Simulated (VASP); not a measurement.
# MnAgC4N4 (P-43m) in VASP: single point with PBE

Aim: the single point of MnAgC4N4 with PBE.

All numbers are computed with VASP 6.6.1; they aren't measurements. Logs are shortened: lines on timing, memory, paths and dates and some standing lists are left out, and cuts for length are marked.

## (1) The cell of the first run

It takes space group P-43m (No. 215, cubic). Conventional cell: a = 6.037 Å, b = 6.037 Å, c = 6.037 Å, α = 90.00°, β = 90.00°, γ = 90.00°. Within 2.6 Å of Mn (site symmetry -43m) lie 4 C at 1.94 Å. Within 2.8 Å of Ag (site symmetry -43m) lie 4 N at 2.12 Å. Within 1.6 Å of C (site symmetry 3m) lie 1 N at 1.17 Å. N (site symmetry 3m) has 1 C at 1.17 Å within 1.6 Å.

## (2) Single point, PBE, collinear spin, ferromagnetic start

The input, INCAR:

```
ALGO = Normal
EDIFF = 1E-6
ENCUT = 520
GGA = PE
ISIF = 2
ISMEAR = 0
ISPIN = 2
LASPH = T
LCHARG = F
LMAXMIX = 4
LORBIT = 11
LREAL = F
LWAVE = F
MAGMOM = 4 0 0 0 0 0 0 0 0 0
NBANDS = 45
NELM = 150
PREC = Accurate
SIGMA = 0.1
```

The input, KPOINTS:

```
k-points
0
Gamma
  4 4 4
```

The input, POSCAR:

```
MnAgC4N4
1.0
    6.0367744100      0.0000000000      0.0000000000
    0.0000000000      6.0367744100      0.0000000000
    0.0000000000      0.0000000000      6.0367744100
Mn Ag C N
1 1 4 4
Direct
    0.0000000000      0.0000000000      0.0000000000
    0.5000000000      0.5000000000      0.5000000000
    0.1853481300      0.1853481300      0.1853481300
    0.1853481300      0.8146518700      0.8146518700
    0.8146518700      0.1853481300      0.8146518700
    0.8146518700      0.8146518700      0.1853481300
    0.2972456000      0.2972456000      0.2972456000
    0.2972456000      0.7027544000      0.7027544000
    0.7027544000      0.2972456000      0.7027544000
    0.7027544000      0.7027544000      0.2972456000
```

Potentials or basis: VASP PAW PBE potentials, release 64 (Mn_pv, Ag, C, N).

Command:

```
cat potpaw_PBE.64/Mn_pv/POTCAR potpaw_PBE.64/Ag/POTCAR potpaw_PBE.64/C/POTCAR potpaw_PBE.64/N/POTCAR > POTCAR
mpirun -np 1 vasp_std > vasp.out
```

OUTCAR:

```text
EDIFF = 1E-6
   ENCUT = 520
   GGA = PE
   ISIF = 2
   ISMEAR = 0
   ISPIN = 2
   LASPH = T
   LORBIT = 11
   LREAL = F
   NELM = 150
   PREC = Accurate

 ion  position               nearest neighbor table
   1  0.000  0.000  0.000-   3 1.94   4 1.94   5 1.94   6 1.94
   2  0.500  0.500  0.500-   7 2.12   8 2.12   9 2.12  10 2.12
   3  0.185  0.185  0.185-   7 1.17   1 1.94
   4  0.185  0.815  0.815-   8 1.17   1 1.94
   5  0.815  0.185  0.815-   9 1.17   1 1.94
   6  0.815  0.815  0.185-  10 1.17   1 1.94
   7  0.297  0.297  0.297-   3 1.17   2 2.12
   8  0.297  0.703  0.703-   4 1.17   2 2.12
   9  0.703  0.297  0.703-   5 1.17   2 2.12
  10  0.703  0.703  0.297-   6 1.17   2 2.12

  LATTYP: Found a simple cubic cell.
 ALAT       =     6.0367744100

  Lattice vectors:

 A1 = (   6.0367744100,   0.0000000000,   0.0000000000)
 A2 = (   0.0000000000,   6.0367744100,   0.0000000000)
 A3 = (   0.0000000000,   0.0000000000,   6.0367744100)

Analysis of symmetry for initial positions (statically):
=====================================================================
 Subroutine PRICEL returns:
 Original cell was already a primitive cell.

 Routine SETGRP: Setting up the symmetry group for a
 simple cubic supercell.

 Subroutine GETGRP returns: Found 24 space group operations
 (whereof 24 operations were pure point group operations)
 out of a pool of 48 trial point group operations.

The static configuration has the point symmetry T_d .

Analysis of symmetry for dynamics (positions and initial velocities):
=====================================================================
 Subroutine PRICEL returns:
 Original cell was already a primitive cell.

 Routine SETGRP: Setting up the symmetry group for a
 simple cubic supercell.

 Subroutine GETGRP returns: Found 24 space group operations
 (whereof 24 operations were pure point group operations)
 out of a pool of 48 trial point group operations.

The dynamic configuration has the point symmetry T_d .

Analysis of structural, dynamic, and magnetic symmetry:
=====================================================================
 Subroutine PRICEL returns:
 Original cell was already a primitive cell.

 Routine SETGRP: Setting up the symmetry group for a
 simple cubic supercell.

 Subroutine GETGRP returns: Found 24 space group operations
 (whereof 24 operations were pure point group operations)
 out of a pool of 48 trial point group operations.

The overall configuration has the point symmetry T_d .

 Subroutine INISYM returns: Found 24 space group operations
 (whereof 24 operations are pure point group operations),
 and found     1 'primitive' translations

----------------------------------------------------------------------------------------

                                     Primitive cell

  volume of cell :     219.9960

  direct lattice vectors                    reciprocal lattice vectors
     6.036774410  0.000000000  0.000000000     0.165651378  0.000000000  0.000000000
     0.000000000  6.036774410  0.000000000     0.000000000  0.165651378  0.000000000
     0.000000000  0.000000000  6.036774410     0.000000000  0.000000000  0.165651378

  length of vectors
     6.036774410  6.036774410  6.036774410     0.165651378  0.165651378  0.165651378

  position of ions in fractional coordinates (direct lattice)
     0.000000000  0.000000000  0.000000000
     0.500000000  0.500000000  0.500000000
     0.185348130  0.185348130  0.185348130
     0.185348130  0.814651870  0.814651870
     0.814651870  0.185348130  0.814651870
     0.814651870  0.814651870  0.185348130
     0.297245600  0.297245600  0.297245600
     0.297245600  0.702754400  0.702754400
     0.702754400  0.297245600  0.702754400
     0.702754400  0.702754400  0.297245600

  ion indices of the primitive-cell ions
   primitive index   ion index
                 1           1
                 2           2
                 3           3
                 4           4
                 5           5
                 6           6
                 7           7
                 8           8
                 9           9
                10          10

----------------------------------------------------------------------------------------

 KPOINTS: k-points

Automatic generation of k-mesh.
 Grid dimensions read from file:
 generate k-points for:    4    4    4

 Generating k-lattice:

  Cartesian coordinates                     Fractional coordinates (reciprocal lattice)
     0.041412845  0.000000000  0.000000000     0.250000000  0.000000000  0.000000000
     0.000000000  0.041412845  0.000000000     0.000000000  0.250000000  0.000000000
     0.000000000  0.000000000  0.041412845     0.000000000  0.000000000  0.250000000

  Length of vectors
     0.041412845  0.041412845  0.041412845

  Shift w.r.t. Gamma in fractional coordinates (k-lattice)
     0.000000000  0.000000000  0.000000000

 Subroutine IBZKPT returns following result:
 ===========================================

 Found     10 irreducible k-points:

 Following reciprocal coordinates:
            Coordinates               Weight
  0.000000  0.000000  0.000000      1.000000
  0.250000  0.000000  0.000000      6.000000
  0.500000  0.000000  0.000000      3.000000
  0.250000  0.250000  0.000000     12.000000
  0.500000  0.250000  0.000000     12.000000
  0.500000  0.500000  0.000000      3.000000
  0.250000  0.250000  0.250000      8.000000
  0.500000  0.250000  0.250000     12.000000
  0.500000  0.500000  0.250000      6.000000
  0.500000  0.500000  0.500000      1.000000
   k-points           NKPTS =     10   k-points in BZ     NKDIM =     10   number of bands    NBANDS=     45
   number of dos      NEDOS =    301   number of ions     NIONS =     10
   total plane-waves  NPLWV = 110592
   dimension x,y,z NGX =    48 NGY =   48 NGZ =   48
   dimension x,y,z NGXF=    96 NGYF=   96 NGZF=   96
   ions per type =               1   1   4   4
   NGX,Y,Z   is equivalent  to a cutoff of  13.22, 13.22, 13.22 a.u.
   NGXF,Y,Z  is equivalent  to a cutoff of  26.44, 26.44, 26.44 a.u.
 SYSTEM =  unknown system
   PREC   = accura    normal or accurate (medium, high low for compatibility)
   ISTART =      0    job   : 0-new  1-cont  2-samecut
   ICHARG =      2    charge: 1-file 2-atom 10-const
   ISPIN  =      2    spin polarized calculation?
   LNONCOLLINEAR =      F non collinear calculations
   LSORBIT =      F    spin-orbit coupling
   LASPH  =      T    aspherical Exc in radial PAW
   ENCUT  =  520.0 eV  38.22 Ry    6.18 a.u.  11.22 11.22 11.22*2*pi/ulx,y,z
   NELM   =    150;   NELMIN=  2; NELMDL= -5     # of ELM steps
   EDIFF  = 0.1E-05   stopping-criterion for ELM
   LREAL  =      F    real-space projection
   EDIFFG = 0.1E-04   stopping-criterion for IOM
   NSW    =      0    number of steps for IOM
   IBRION =     -1    ionic relax: 0-MD 1-quasi-New 2-CG
   NFREE  =      0    steps in history (QN), initial steepest desc. (CG)
   ISIF   =      2    stress and relaxation
   ISYM   =      2    0-nonsym 1-usesym 2-fastsym
   POTIM  = 0.5000    time-step for ionic-motion
   TEBEG  =    0.0;   TEEND  =   0.0 temperature during run
   PSTRESS=    0.0 pullay stress
   NELECT =      60.0000    total number of electrons
   NUPDOWN=      -1.0000    fix difference up-down
   EMIN   =  10.00;   EMAX   =-10.00  energy-range for DOS
   EFERMI =   0.00;   METHOD = LEGACY
   ISMEAR =     0;   SIGMA  =   0.10  broadening in eV -4-tet -1-fermi 0-gaus
   EFERMI_NEDOS =   21; number of points for ismear=-14 and -15
   IALGO  =     38    algorithm
   IMIX   =      4    mixing-type and parameters
     AMIX     =   0.40;   BMIX     =  1.00
     AMIX_MAG =   1.60;   BMIX_MAG =  1.00
  volume/ion in A,a.u.               =      22.00       148.46
  Fermi-wavevector in a.u.,A,eV,Ry     =   1.061664  2.006253 15.335532  1.127130
  Thomas-Fermi vector in A             =   2.197088
   LORBIT       =     11    0 simple, 1 ext, 2 COOP (PROOUT), +10 PAW based schemes
   GGA     = PE    functional components
   LHFCALC =     F    Hartree Fock is set to
   AEXX    =    0.0000 exact exchange contribution
   IVDW    =     0    specifies the selected vdW correction
   LEPSILON=     F    determine dielectric tensor
   LRPA    =     F    only Hartree local field effects (RPA)
 spin polarized calculation
 Gauss-broadening in eV      SIGMA  =   0.10
  energy-cutoff  :      520.00
  volume of cell :      220.00
 maximum number of plane-waves:      5940
 NGX is ok and might be reduce to    48

 number of electron      60.0000024 magnetization      -0.0020292

 number of electron      60.0000024 magnetization       0.0006597

 Free energy of the ion-electron system (eV)
  ---------------------------------------------------
  ext. energy  EPLUGINS =         0.00000000
  ---------------------------------------------------
  free energy    TOTEN  =       -75.45150322 eV

  energy without entropy =      -75.45150322  energy(sigma->0) =      -75.45150322

 E-fermi :  -1.2452     XC(G=0):  -6.9848

 val. band max:       -1.6583208734   @ k =   0.5000   0.5000   0.0000
 cond. band min:      -0.8412366771   @ k =   0.0000   0.0000   0.0000
 fundamental gap:      0.8170841962
 Fermi energy:        -1.2451908235

 spin component 1

 k-point     1 :       0.0000    0.0000    0.0000
  band No.  band energies     occupation
      1     -49.4586      1.00000
      2     -49.4586      1.00000
      3     -49.4586      1.00000
      4     -18.7221      1.00000
      5     -18.6408      1.00000
      6     -18.6408      1.00000
[... 34 lines left out ...]
     41       4.3469      0.00000
     42       4.3469      0.00000
[... 363 lines left out ...]
      1     -49.4586      1.00000
      2     -49.4586      1.00000
      3     -49.4586      1.00000
      4     -18.6827      1.00000
      5     -18.6530      1.00000
      6     -18.6530      1.00000
[... 34 lines left out ...]
     41       4.2465      0.00000
     42       5.6578      0.00000
 Fermi energy:        -1.2451908235

 spin component 2

 k-point     1 :       0.0000    0.0000    0.0000
  band No.  band energies     occupation
      1     -49.4591      1.00000
      2     -49.4591      1.00000
      3     -49.4591      1.00000
      4     -18.7220      1.00000
      5     -18.6407      1.00000
      6     -18.6407      1.00000
[... 34 lines left out ...]
     41       4.3469      0.00000
     42       4.3469      0.00000
[... 363 lines left out ...]
      1     -49.4591      1.00000
      2     -49.4591      1.00000
      3     -49.4591      1.00000
      4     -18.6827      1.00000
      5     -18.6530      1.00000
      6     -18.6530      1.00000
[... 34 lines left out ...]
     41       4.2465      0.00000
     42       5.6580      0.00000
 [bands above 42 left out]

------------------------ aborting loop because EDIFF is reached ----------------------------------------

  FORCE on cell =-STRESS in cart. coord.  units (eV):
  Direction    XX          YY          ZZ          XY          YZ          ZX
  --------------------------------------------------------------------------------------
  -------------------------------------------------------------------------------------
  Total        0.1252384      0.1252384      0.1252384      0.0000000     -0.0000000      0.0000000
  in kB        0.9120807      0.9120807      0.9120807      0.0000000     -0.0000000      0.0000000
  external PRESSURE =       0.9120807 kB  Pullay stress =       0.0000000 kB

 VOLUME and BASIS-vectors are now :
 -----------------------------------------------------------------------------
  energy-cutoff  :      520.00
  volume of cell :      220.00
      direct lattice vectors                 reciprocal lattice vectors
     6.036774410  0.000000000  0.000000000     0.165651378  0.000000000  0.000000000
     0.000000000  6.036774410  0.000000000     0.000000000  0.165651378  0.000000000
     0.000000000  0.000000000  6.036774410     0.000000000  0.000000000  0.165651378

 POSITION                                       TOTAL-FORCE (eV/Angst)
 -----------------------------------------------------------------------------------
      0.00000      0.00000      0.00000         0.000000     -0.000000     -0.000000
      3.01839      3.01839      3.01839         0.000000     -0.000000     -0.000000
      1.11890      1.11890      1.11890        -0.958627     -0.958627     -0.958627
      1.11890      4.91787      4.91787        -0.958627      0.958627      0.958627
      4.91787      1.11890      4.91787         0.958627     -0.958627      0.958627
      4.91787      4.91787      1.11890         0.958627      0.958627     -0.958627
      1.79440      1.79440      1.79440         0.006861      0.006861      0.006861
      1.79440      4.24237      4.24237         0.006861     -0.006861     -0.006861
      4.24237      1.79440      4.24237        -0.006861      0.006861     -0.006861
      4.24237      4.24237      1.79440        -0.006861     -0.006861      0.006861
 -----------------------------------------------------------------------------------
    total drift:                                0.000000      0.000000      0.000000

  FREE ENERGIE OF THE ION-ELECTRON SYSTEM (eV)
  ---------------------------------------------------
  free  energy   TOTEN  =       -75.4515032198 eV

  energy  without entropy=      -75.4515032194  energy(sigma->0) =      -75.45150322

 total charge

# of ion       s       p       d       tot
------------------------------------------
    1        0.384   6.329   5.137  11.850
    2        0.303   0.392   9.174   9.869
    3        0.955   1.655   0.000   2.610
    4        0.955   1.655   0.000   2.610
    5        0.955   1.655   0.000   2.610
    6        0.955   1.655   0.000   2.610
    7        1.314   2.530   0.000   3.844
    8        1.314   2.530   0.000   3.844
    9        1.314   2.530   0.000   3.844
   10        1.314   2.530   0.000   3.844
--------------------------------------------------
tot          9.761  23.460  14.311  47.531

 magnetization (x)

# of ion       s       p       d       tot
------------------------------------------
    1        0.000   0.000  -0.000  -0.000
    2        0.000   0.000   0.000   0.000
    3       -0.000  -0.000   0.000  -0.000
    4       -0.000  -0.000   0.000  -0.000
    5       -0.000  -0.000   0.000  -0.000
    6       -0.000  -0.000   0.000  -0.000
    7       -0.000   0.000   0.000   0.000
    8       -0.000   0.000   0.000   0.000
    9       -0.000   0.000   0.000   0.000
   10       -0.000   0.000   0.000   0.000
--------------------------------------------------
tot         -0.000   0.000  -0.000  -0.000
```

Wall time 4.3 min (1 thread of Intel Xeon 8481C, shared host); peak memory 0.5 GiB.

What came out:

- Free energy: -75.4515 eV
- Pressure: 0.1 GPa
- Largest force: 1.660 eV/Å
- Band gap on the k mesh: 0.82 eV (least direct gap 0.91 eV)
- Net moment: 0.00 μB per cell
- Valence electrons inside the program's atomic spheres: Mn 11.85; Ag 9.87; C 2.61; N 3.84

Forces in eV/Å, atoms in the order of the input:
```
Mn   0.000  0.000  0.000
Ag   0.000  0.000  0.000
C   -0.959 -0.959 -0.959
C   -0.959  0.959  0.959
C    0.959 -0.959  0.959
C    0.959  0.959 -0.959
N    0.007  0.007  0.007
N    0.007 -0.007 -0.007
N   -0.007  0.007 -0.007
N   -0.007 -0.007  0.007
```

Caveat: the moments typed at the start vanished in this run; forces of over 1 eV/Å act on the atoms, so gaps and moduli don't describe the material at rest.
